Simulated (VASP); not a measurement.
# MgPtS3 (P-6m2) in VASP: single point with PBE

Aim: the single point of MgPtS3 with PBE.

Everything below comes from runs of VASP 6.6.1. Logs are shortened: lines on timing, memory, paths and dates and some standing lists are left out, and cuts for length are marked.

**1. The cell of the first run**

The structure is hexagonal, space group P-6m2 (No. 187). The conventional cell has a = 3.924 Å, b = 3.924 Å, c = 8.142 Å, α = 90.00°, β = 90.00°, γ = 120.00°. Within 3.0 Å of Mg (site symmetry -6m2) lie 5 S at 2.27 to 2.93 Å. Pt (site symmetry -6m2) has 6 S at 2.54 Å within 3.3 Å. S (site symmetry 3m) has 1 S at 2.28 Å and 3 Pt at 2.54 Å and 1 Mg at 2.93 Å within 3.0 Å. S (site symmetry -6m2) has 3 Mg at 2.27 Å within 3.0 Å.

The cell was generated, and may not be a known phase.

**2. Single point, PBE**

The input, INCAR:

```
  ALGO = Normal
  EDIFF = 1E-6
  ENCUT = 840
  GGA = PE
  GGA_COMPAT = False
  ISIF = 2
  ISMEAR = 0
  LASPH = True
  LCHARG = False
  LREAL = False
  LWAVE = False
  NBANDS = 31
  NELM = 120
  PREC = Accurate
  SIGMA = 0.15
```

The input, KPOINTS:

```
k-points
0
Gamma
  3 3 2
```

The input, POSCAR:

```
MgPtS3
1.0
    3.9241541086      0.0000000026      0.0000000000
   -1.9620770566      3.3984171451      0.0000000000
    0.0000000000      0.0000000000      8.1421930749
Mg Pt S
1 1 3
Direct
    0.0000000000      0.0000000000      0.0000000000
    0.3333333333      0.6666666667      0.5000000000
    0.0000000000      0.0000000000      0.3601991159
    0.0000000000      0.0000000000      0.6398008841
    0.6666666667      0.3333333333      0.0000000000
```

Potentials or basis: VASP PAW PBE potentials, release 64 (Mg_sv, Pt_sv_GW, S).

On the command line:

```sh
$ cat potpaw_PBE.64/Mg_sv/POTCAR potpaw_PBE.64/Pt_sv_GW/POTCAR potpaw_PBE.64/S/POTCAR > POTCAR
$ mpirun -np 1 vasp_std > vasp.out
```

OUTCAR:

```text
EDIFF = 1E-6
   ENCUT = 840
   GGA = PE
   ISIF = 2
   ISMEAR = 0
   LASPH = True
   LREAL = False
   NELM = 120
   PREC = Accurate

 ion  position               nearest neighbor table
   1  0.000  0.000  0.000-   5 2.27   5 2.27   5 2.27
   2  0.333  0.667  0.500-   3 2.54   4 2.54   3 2.54   4 2.54   3 2.54   4 2.54
   3  0.000  0.000  0.360-   4 2.28   2 2.54   2 2.54   2 2.54
   4  0.000  0.000  0.640-   3 2.28   2 2.54   2 2.54   2 2.54
   5  0.667  0.333  0.000-   1 2.27   1 2.27   1 2.27

  LATTYP: Found a hexagonal cell.
 ALAT       =     3.9241541086
 C/A-ratio  =     2.0748912631

  Lattice vectors:

 A1 = (   3.9241541086,   0.0000000026,   0.0000000000)
 A2 = (  -1.9620770566,   3.3984171451,   0.0000000000)
 A3 = (   0.0000000000,   0.0000000000,   8.1421930749)

Analysis of symmetry for initial positions (statically):
=====================================================================
 Subroutine PRICEL returns:
 Original cell was already a primitive cell.

 Routine SETGRP: Setting up the symmetry group for a
 hexagonal supercell.

 Subroutine GETGRP returns: Found 12 space group operations
 (whereof 12 operations were pure point group operations)
 out of a pool of 24 trial point group operations.

The static configuration has the point symmetry D_3h.

Analysis of symmetry for dynamics (positions and initial velocities):
=====================================================================
 Subroutine PRICEL returns:
 Original cell was already a primitive cell.

 Routine SETGRP: Setting up the symmetry group for a
 hexagonal supercell.

 Subroutine GETGRP returns: Found 12 space group operations
 (whereof 12 operations were pure point group operations)
 out of a pool of 24 trial point group operations.

The dynamic configuration has the point symmetry D_3h.

 Subroutine INISYM returns: Found 12 space group operations
 (whereof 12 operations are pure point group operations),
 and found     1 'primitive' translations

----------------------------------------------------------------------------------------

                                     Primitive cell

  volume of cell :     108.5836

[... 70 lines left out ...]
   LNONCOLLINEAR =      F non collinear calculations
   LSORBIT =      F    spin-orbit coupling
   LASPH  =      T    aspherical Exc in radial PAW
   ENCUT  =  840.0 eV  61.74 Ry    7.86 a.u.   9.27  9.27 19.24*2*pi/ulx,y,z
   NELM   =    120;   NELMIN=  2; NELMDL= -5     # of ELM steps
   EDIFF  = 0.1E-05   stopping-criterion for ELM
   LREAL  =      F    real-space projection
   EDIFFG = 0.1E-04   stopping-criterion for IOM
   NSW    =      0    number of steps for IOM
   IBRION =     -1    ionic relax: 0-MD 1-quasi-New 2-CG
   NFREE  =      0    steps in history (QN), initial steepest desc. (CG)
   ISIF   =      2    stress and relaxation
   ISYM   =      2    0-nonsym 1-usesym 2-fastsym
   POTIM  = 0.5000    time-step for ionic-motion
   TEBEG  =    0.0;   TEEND  =   0.0 temperature during run
   PSTRESS=    0.0 pullay stress
   NELECT =      46.0000    total number of electrons
   NUPDOWN=      -1.0000    fix difference up-down
   EMIN   =  10.00;   EMAX   =-10.00  energy-range for DOS
   EFERMI =   0.00;   METHOD = LEGACY
   ISMEAR =     0;   SIGMA  =   0.15  broadening in eV -4-tet -1-fermi 0-gaus
   EFERMI_NEDOS =   21; number of points for ismear=-14 and -15
   IALGO  =     38    algorithm
   IMIX   =      4    mixing-type and parameters
     AMIX     =   0.40;   BMIX     =  1.00
     AMIX_MAG =   1.60;   BMIX_MAG =  1.00
  volume/ion in A,a.u.               =      21.72       146.55
  Fermi-wavevector in a.u.,A,eV,Ry     =   1.229531  2.323476 20.568551  1.511746
  Thomas-Fermi vector in A             =   2.364414
   LORBIT       =      0    0 simple, 1 ext, 2 COOP (PROOUT), +10 PAW based schemes
   GGA     = PE    functional components
   LHFCALC =     F    Hartree Fock is set to
   AEXX    =    0.0000 exact exchange contribution
   IVDW    =     0    specifies the selected vdW correction
   LEPSILON=     F    determine dielectric tensor
   LRPA    =     F    only Hartree local field effects (RPA)
 non-spin polarized calculation
 Gauss-broadening in eV      SIGMA  =   0.15
  energy-cutoff  :      840.00
  volume of cell :      108.58
 maximum number of plane-waves:      6027
 NGX is ok and might be reduce to    40

 number of electron      46.0000012 magnetization

 Free energy of the ion-electron system (eV)
  ---------------------------------------------------
  ext. energy  EPLUGINS =         0.00000000
  ---------------------------------------------------
  free energy    TOTEN  =       -21.08905334 eV

  energy without entropy =      -21.06859238  energy(sigma->0) =      -21.07882286

 E-fermi :   4.1334     XC(G=0):  -9.4002

 val. band max:        3.9684289320   @ k =   0.0000   0.0000   0.5000
 cond. band min:       4.1877771608   @ k =   0.0000   0.0000   0.5000
 fundamental gap:      0.2193482288
 Fermi energy:         4.1334190277

 k-point     1 :       0.0000    0.0000    0.0000
  band No.  band energies     occupation
      1     -94.7156      2.00000
      2     -70.8658      2.00000
      3     -48.9468      2.00000
      4     -48.8243      2.00000
      5     -48.8243      2.00000
      6     -37.6770      2.00000
[... 193 lines left out ...]
     30      10.5223      0.00000
     31      11.9878      0.00000

------------------------ aborting loop because EDIFF is reached ----------------------------------------

  FORCE on cell =-STRESS in cart. coord.  units (eV):
  Direction    XX          YY          ZZ          XY          YZ          ZX
  --------------------------------------------------------------------------------------
  -------------------------------------------------------------------------------------
  Total       -0.1358563     -0.1358563      0.1707831      0.0000000     -0.0000000     -0.0000000
  in kB       -2.0045936     -2.0045936      2.5199460      0.0000000     -0.0000000     -0.0000000
  external PRESSURE =      -0.4964137 kB  Pullay stress =       0.0000000 kB

 VOLUME and BASIS-vectors are now :
 -----------------------------------------------------------------------------
  energy-cutoff  :      840.00
  volume of cell :      108.58
      direct lattice vectors                 reciprocal lattice vectors
     3.924154109  0.000000003  0.000000000     0.254831990  0.147127318  0.000000000
    -1.962077057  3.398417145  0.000000000    -0.000000000  0.294254636  0.000000000
     0.000000000  0.000000000  8.142193075     0.000000000  0.000000000  0.122817034

 POSITION                                       TOTAL-FORCE (eV/Angst)
 -----------------------------------------------------------------------------------
      0.00000      0.00000      0.00000         0.000000     -0.000000      0.000000
     -0.00000      2.26561      4.07110        -0.000000      0.000000      0.000000
      0.00000      0.00000      2.93281         0.000000     -0.000000      0.136815
      0.00000      0.00000      5.20938         0.000000     -0.000000     -0.136815
      1.96208      1.13281      0.00000         0.000000     -0.000000      0.000000
 -----------------------------------------------------------------------------------
    total drift:                                0.000001     -0.000000     -0.000000

  FREE ENERGIE OF THE ION-ELECTRON SYSTEM (eV)
  ---------------------------------------------------
  free  energy   TOTEN  =       -21.0890533449 eV

  energy  without entropy=      -21.0685923781  energy(sigma->0) =      -21.07882286
```

OSZICAR:

```text
N       E                     dE             d eps       ncg     rms          rms(c)
DAV:   1     0.527941681981E+03    0.52794E+03   -0.33710E+04   412   0.209E+03
DAV:   2     0.119378246743E+02   -0.51600E+03   -0.49400E+03   455   0.472E+02
DAV:   3    -0.243095036937E+02   -0.36247E+02   -0.35272E+02   496   0.119E+02
DAV:   4    -0.255380830936E+02   -0.12286E+01   -0.12233E+01   554   0.199E+01
DAV:   5    -0.255534133447E+02   -0.15330E-01   -0.15316E-01   475   0.208E+00    0.462E+01
DAV:   6    -0.236438623614E+02    0.19096E+01   -0.66324E+01   498   0.301E+01    0.400E+01
DAV:   7    -0.210056863537E+02    0.26382E+01   -0.78030E+00   471   0.205E+01    0.238E+01
DAV:   8    -0.216180221746E+02   -0.61234E+00   -0.35327E+00   443   0.960E+00    0.522E+00
DAV:   9    -0.210837770662E+02    0.53425E+00   -0.18879E+00   462   0.774E+00    0.203E+00
DAV:  10    -0.210896548365E+02   -0.58778E-02   -0.18598E-01   428   0.186E+00    0.132E+00
DAV:  11    -0.210891299605E+02    0.52488E-03   -0.66268E-03   435   0.450E-01    0.393E-01
DAV:  12    -0.210890373961E+02    0.92564E-04   -0.77573E-04   458   0.139E-01    0.196E-01
DAV:  13    -0.210890519881E+02   -0.14592E-04   -0.17841E-04   507   0.890E-02    0.753E-02
DAV:  14    -0.210890504702E+02    0.15179E-05   -0.27827E-05   394   0.356E-02    0.169E-02
DAV:  15    -0.210890530481E+02   -0.25779E-05   -0.44959E-06   394   0.115E-02    0.144E-02
DAV:  16    -0.210890533449E+02   -0.29677E-06   -0.64535E-07   320   0.522E-03
   1 F= -.21089053E+02 E0= -.21078823E+02  d E =-.204610E-01
```

stdout:

```text
POSCAR found type information on POSCAR MgPtS
 POSCAR found :  3 types and       5 ions
 scaLAPACK will be used
 LDA part: xc-table for (Slater+PW92), standard interpolation
 POSCAR, INCAR and KPOINTS ok, starting setup
 FFT: planning ... GRIDC
 FFT: planning ... GRID_SOFT
 FFT: planning ... GRID
 WAVECAR not read
 entering main loop
```

Wall time 67 s (1 thread of Intel Xeon Platinum 8259CL at 2.50GHz (Skylake/Cascade Lake), shared host); peak memory 0.38 GiB.

What came out:

- Free energy: -21.0891 eV
- Pressure: 0.0 GPa
- Largest force: 0.137 eV/Å
- Band gap on the k mesh: zero (bands 23 and 24 overlap by 0.01 eV)

Forces on the atoms (eV/Å):
```
Mg   0.000  0.000  0.000
Pt   0.000  0.000  0.000
S    0.000  0.000  0.137
S    0.000  0.000 -0.137
S    0.000  0.000  0.000
```

Caveat: the k points lie up to 0.62 Å⁻¹ apart; spin-orbit coupling is left out, which moves the levels of the heavy elements.

The gap in the log of VASP goes by the Fermi energy; the results here count the filled bands.